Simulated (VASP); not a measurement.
A run of VASP 6.6.1 is set up as follows.

File INCAR:

```
SYSTEM = Zn2CdTe3
  PREC = Accurate
  ENCUT = 520
  EDIFF = 1E-7
  ISMEAR = 0
  SIGMA = 0.02
  LREAL = .False.
  LASPH = .True.
  NELM = 80
  ALGO = Normal
  ISIF = 2
  LWAVE = .False.
  LCHARG = .False.
  GGA = PE
  NBANDS = 66
```

KPOINTS

```
Automatic mesh
0
Gamma
  6 6 2
  0 0 0
```

File POSCAR:

```
Zn2CdTe3
1.0
    4.4572323068      0.0000000000      0.0000000000
   -2.2286161534      3.8600764083      0.0000000000
    0.0000000000      0.0000000000     22.1114395460
Zn Cd Te
4 2 6
Direct
    0.3333333333      0.6666666667      0.0031386835
    0.3333333333      0.6666666667      0.6632754501
    0.6666666667      0.3333333333      0.1632754501
    0.6666666667      0.3333333333      0.5031386835
    0.3333333333      0.6666666667      0.3353995831
    0.6666666667      0.3333333333      0.8353995831
    0.3333333333      0.6666666667      0.1246058109
    0.3333333333      0.6666666667      0.4642732878
    0.3333333333      0.6666666667      0.7843071947
    0.6666666667      0.3333333333      0.2843071947
    0.6666666667      0.3333333333      0.6246058109
    0.6666666667      0.3333333333      0.9642732878
```

Potentials or basis: VASP PAW PBE potentials, release 64 (Zn, Cd, Te).

Run with:

```sh
$ cat potpaw_PBE.64/Zn/POTCAR potpaw_PBE.64/Cd/POTCAR potpaw_PBE.64/Te/POTCAR > POTCAR
$ mpirun -np 1 vasp_std > vasp.out
```

Task: Predict the band gap on the k mesh.

Result: 0.73 eV.

Task: What does it give for the pressure?

Result: 0.1 GPa.

Forces on the atoms (eV/Å):
```
Zn   0.000  0.000 -0.002
Zn   0.000  0.000 -0.002
Zn   0.000  0.000 -0.002
Zn   0.000  0.000 -0.002
Cd   0.000  0.000  0.002
Cd   0.000  0.000  0.002
Te   0.000  0.000  0.001
Te   0.000  0.000  0.007
Te   0.000  0.000 -0.007
Te   0.000  0.000 -0.007
Te   0.000  0.000  0.001
Te   0.000  0.000  0.007
```

Caveat: semilocal functionals underestimate gaps, and a narrow one can read as zero; spin-orbit coupling is left out, which moves the levels of the heavy elements.

A run of the PBE single point behind this (12 atoms in its input) needed 6.2 min (wall time) on one MPI rank of Intel Xeon Platinum 8488C (Sapphire Rapids). The host was shared with other jobs, which can slow a run.
